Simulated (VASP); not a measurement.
# H12CO5 in VASP: further runs, part 2 of 2

VASP 6.6.1. The steps go on from the part before.

## (3) Single point, PBEsol

The input, INCAR:

```
  PREC = Accurate
  ENCUT = 520
  EDIFF = 1E-6
  ISMEAR = -1
  SIGMA = 0.05
  LREAL = F
  LASPH = T
  NELM = 120
  ALGO = Normal
  ISIF = 2
  LWAVE = F
  LCHARG = T
  GGA = PS
  LELF = T
  LVHAR = T
  NBANDS = 38
  GGA_COMPAT = F
```

The input, KPOINTS:

```
Automatic mesh
0
Gamma
  1 1 1
```

The input, POSCAR:

```
H12CO5
1.0
    5.7184790000      0.0000000000      0.0000000000
    0.0000000000      5.7184790000      0.0000000000
    0.0000000000      0.0000000000      5.7184790000
O H C
5 12 1
Direct
    0.8691821724      0.1177935601      0.4984017603
    0.4416559019      0.0902687585      0.1606546076
    0.0588443186      0.5642584331      0.1926386370
    0.1455107206      0.9290932082      0.8272654319
    0.4943447375      0.8440705999      0.5499014686
    0.7019523898      0.0840258397      0.5248248704
    0.8610506395      0.2875240077      0.4817539769
    0.5925351829      0.1038213133      0.0780277413
    0.3167975261      0.0671682103      0.0293609542
    0.0901113740      0.6776277398      0.0639505715
    0.2045998595      0.4971077099      0.2632168449
    0.0324736700      1.0258322187      0.7294771914
    0.2624299224      0.8797269344      0.7067438737
    0.7006233651      0.6179964987      0.7231293496
    0.4505918444      0.9138094238      0.3957695744
    0.4961459157      0.4645815784      0.5345302483
    0.7347233416      0.6234699821      0.4102139747
    0.6123656308      0.6245192122      0.5539060299
```

Potentials or basis: VASP PAW PBE potentials, release 64 (O, H, C).

Run with:

```console
$ cat potpaw_PBE.64/O/POTCAR potpaw_PBE.64/H/POTCAR potpaw_PBE.64/C/POTCAR > POTCAR
$ mpirun -np 1 vasp_gam > vasp.out
```

Wall time 26 s (1 thread of AMD EPYC 7R43 (Zen 3), shared host); peak memory 0.27 GiB.

Results (log left out):

```yaml
Free_energy: -89.5739 eV
Pressure: -1.2 GPa
Largest_force: 1.576 eV/Å
```

Forces on the atoms (eV/Å):
```
O   -0.125  0.738  0.194
O   -0.419  0.084 -0.972
O    0.478 -0.390  0.402
O   -0.589  0.523  0.134
O   -0.862  0.020  0.774
H    0.104 -0.783  0.156
H    0.532  0.244 -0.295
H   -0.462 -0.050  0.354
H    0.654 -0.265  0.721
H    0.404 -0.257  0.455
H   -0.881  0.738 -1.078
H    0.249 -0.502  0.305
H    0.345 -0.098  0.125
H    0.211 -0.202  0.097
H    0.152 -0.367 -0.899
H   -0.007  0.742  0.191
H    0.908 -0.177 -0.479
C   -0.693  0.003 -0.185
```

Stress tensor (GPa, compression positive):
```
 0.19  0.41 -2.19
 0.41 -2.59  1.35
-2.19  1.35 -1.26
```

Levels at points of the mesh, in eV from the Fermi level:
```
           k point  band 19  band 20  band 21  band 22  band 23  band 24  band 25  band 26  band 27  band 28
(0.00, 0.00, 0.00)    -2.09    -1.96    -1.82    -1.49    -1.21     3.51     6.18     6.55     7.00     7.96
```

Caveat: the k points lie up to 1.10 Å⁻¹ apart, too coarse for converged energies, forces and pressures; the atoms stand as in a frame of molecular dynamics; the PAW data sets were made with another functional, which shifts forces and pressure a little.

## (4) Single point, PBEsol

The input, INCAR:

```
  ALGO = Normal
  EDIFF = 1E-6
  ENCUT = 520
  GGA = PS
  GGA_COMPAT = F
  ISIF = 2
  ISMEAR = -1
  LASPH = T
  LCHARG = T
  LELF = T
  LREAL = F
  LVHAR = T
  LWAVE = F
  NBANDS = 38
  NELM = 120
  PREC = Accurate
  SIGMA = 0.05
```

The input, KPOINTS:

```
k-points
0
Gamma
  1 1 1
```

The input, POSCAR:

```
H12CO5
1.0
    5.7184790000      0.0000000000      0.0000000000
    0.0000000000      5.7184790000      0.0000000000
    0.0000000000      0.0000000000      5.7184790000
O H C
5 12 1
Direct
    0.9180413183      0.1234943767      0.5103979572
    0.3230404448      0.1037688518      0.1478015395
    0.1671423468      0.5820953439      0.2401862453
    0.1149256647      0.8490719298      0.8260063559
    0.4910221757      0.8732391952      0.5306306100
    0.7484857425      0.0892195285      0.5080371896
    0.9577896500      0.2631993577      0.4196570452
    0.4783439792      0.1587135320      0.1212210450
    0.2735692480     -0.0005945637      0.0219114209
    0.1074236698      0.6985598793      0.1203991481
    0.1331822675      0.4473042570      0.1489032311
    0.0263006999      0.9645746710      0.7295471401
    0.2391020409      0.7962431968      0.7173935587
    0.6959542913      0.6383690488      0.7207510948
    0.4096019239      0.9027575340      0.3798037905
    0.5080022153      0.5201732838      0.4978596581
    0.7694528563      0.6673103110      0.4114380765
    0.6224732136      0.6591612910      0.5432038834
```

Run with:

```console
$ cat potpaw_PBE.64/O/POTCAR potpaw_PBE.64/H/POTCAR potpaw_PBE.64/C/POTCAR > POTCAR
$ mpirun -np 1 vasp_gam > vasp.out
```

Wall time 23 s (1 thread of AMD EPYC 7R43 (Zen 3), shared host); peak memory 0.27 GiB.

Results (log left out):

| Item | Value |
| --- | --- |
| Free energy | -89.5094 eV |
| Pressure | 0.6 GPa |
| Largest force | 1.960 eV/Å |

Forces on the atoms (eV/Å):
```
O   -0.112  0.006  0.065
O   -0.362  0.281  1.419
O   -0.790  1.726 -0.488
O   -0.037 -0.262  0.458
O    0.243  0.267  0.851
H   -0.072  0.102 -0.128
H   -0.145 -0.128  0.275
H    0.749  0.299 -0.446
H   -0.359 -0.445 -1.165
H    0.455 -0.217  0.812
H    0.319 -1.753 -0.466
H    0.172  0.080 -0.182
H    0.065  0.319 -0.097
H   -0.167  0.174 -0.268
H    0.066 -0.164 -0.233
H   -0.845 -1.351 -0.193
H   -0.258 -0.180  0.618
C    1.078  1.246 -0.833
```

Stress tensor (GPa, compression positive):
```
 0.52  0.99 -0.13
 0.99  1.02  2.63
-0.13  2.63  0.19
```

Levels at points of the mesh, in eV from the Fermi level:
```
           k point  band 21  band 22  band 23  band 24  band 25  band 26
(0.00, 0.00, 0.00)    -1.96    -1.79    -1.20     3.33     6.62     6.79
```

Caveat: the k points lie up to 1.10 Å⁻¹ apart, too coarse for converged energies, forces and pressures; the atoms stand as in a frame of molecular dynamics; the PAW data sets were made with another functional, which shifts forces and pressure a little.

## (5) Single point, PBEsol

The input, INCAR:

```
SYSTEM = H12CO5
  ALGO = Normal
  EDIFF = 1E-6
  ENCUT = 520
  GGA = PS
  GGA_COMPAT = .FALSE.
  ISIF = 2
  ISMEAR = -1
  LASPH = .TRUE.
  LCHARG = .TRUE.
  LELF = .TRUE.
  LREAL = .FALSE.
  LVHAR = .TRUE.
  LWAVE = .FALSE.
  NBANDS = 38
  NELM = 120
  PREC = Accurate
  SIGMA = 0.05
```

The input, KPOINTS:

```
k-points
0
G
  1 1 1
  0 0 0
```

The input, POSCAR:

```
H12CO5
1.0
    5.7184790000      0.0000000000      0.0000000000
    0.0000000000      5.7184790000      0.0000000000
    0.0000000000      0.0000000000      5.7184790000
O H C
5 12 1
Direct
    0.9158903967      0.1547264579      0.5342154793
    0.3065675331      0.1134917169      0.0997992648
    0.1570697383      0.5209776935      0.2768393484
    0.1209587375      0.8191164119      0.8359565542
    0.4998706824      0.9039291742      0.5327815316
    0.7553581993      0.0905485532      0.5312076865
    0.9423659683      0.3149089120      0.4783964407
    0.4002462893      0.1124599741     -0.0442949952
    0.1760258278      0.0013814862      0.0489640689
    0.1338292927      0.6047412258      0.1283033478
    0.2049146285      0.3615297005      0.2331738912
    0.0364782314      0.9321709497      0.7363146739
    0.2712434548      0.8263211249      0.7450932320
    0.6956744967      0.6393308430      0.6878752200
    0.4245184777      0.9482941181      0.3819197377
    0.5173753370      0.5609008969      0.4367769821
    0.7941797111      0.7093319745      0.4092521805
    0.6400303297      0.6924043963      0.5145074416
```

Run with:

```console
$ cat potpaw_PBE.64/O/POTCAR potpaw_PBE.64/H/POTCAR potpaw_PBE.64/C/POTCAR > POTCAR
$ mpirun -np 1 vasp_gam > vasp.out
```

Wall time 24 s (1 thread of AMD EPYC 7R43 (Zen 3), shared host); peak memory 0.27 GiB.

It converged, with:

```
Free energy   : -89.6101 eV
Pressure      : -0.5 GPa
Largest force : 2.029 eV/Å
```

Forces in eV/Å, atoms in the order of the input:
```
O    0.691 -0.681  0.529
O   -0.137 -0.465  0.203
O   -0.394  0.480  0.288
O    0.271 -0.159 -0.464
O    0.465  0.303  0.343
H   -0.247  0.766 -0.305
H   -0.453 -0.120 -0.130
H   -0.017  0.244  0.439
H    0.831  0.390 -0.068
H   -0.070 -0.208  0.083
H    0.278 -0.250 -0.525
H   -0.603  0.339 -0.176
H   -0.119 -0.332  0.142
H   -0.080  0.045  0.482
H    0.215 -0.232 -0.039
H    0.490 -0.046  0.239
H    0.819  0.418 -0.700
C   -1.939 -0.492 -0.341
```

Stress tensor (GPa, compression positive):
```
-0.31 -0.17  0.29
-0.17 -0.67  1.99
 0.29  1.99 -0.47
```

Levels at points of the mesh, in eV from the Fermi level:
| k point | band 21 | band 22 | band 23 | band 24 | band 25 | band 26 |
| --- | --- | --- | --- | --- | --- | --- |
| (0.00, 0.00, 0.00) | -1.69 | -1.56 | -1.24 | 3.59 | 6.54 | 6.92 |

Caveat: the k points lie up to 1.10 Å⁻¹ apart, too coarse for converged energies, forces and pressures; the atoms stand as in a frame of molecular dynamics; the PAW data sets were made with another functional, which shifts forces and pressure a little.

## (6) The runs side by side

```tsv
cell	pressure (GPa)	largest force (eV/Å)
as given, atomic positions A	-0.7	1.77
as given, atomic positions B	-1.2	1.58
as given, atomic positions C	0.6	1.96
as given, atomic positions D	-0.5	2.03
```

Alike in all rows: task single point; level PBEsol; potentials or basis VASP PAW PBE potentials, release 64 (O, H, C); no spin polarisation; k mesh 1 × 1 × 1; cutoff (eV) 520; smearing fermi-dirac 0.05 eV.

Caveats: all runs use coarse meshes; the PAW data sets were made with another functional, which shifts forces and pressure a little; the atoms stand as in a frame of molecular dynamics (at least some runs).

Total energies depend on the potentials used, so only differences within one code and one set of settings carry meaning.
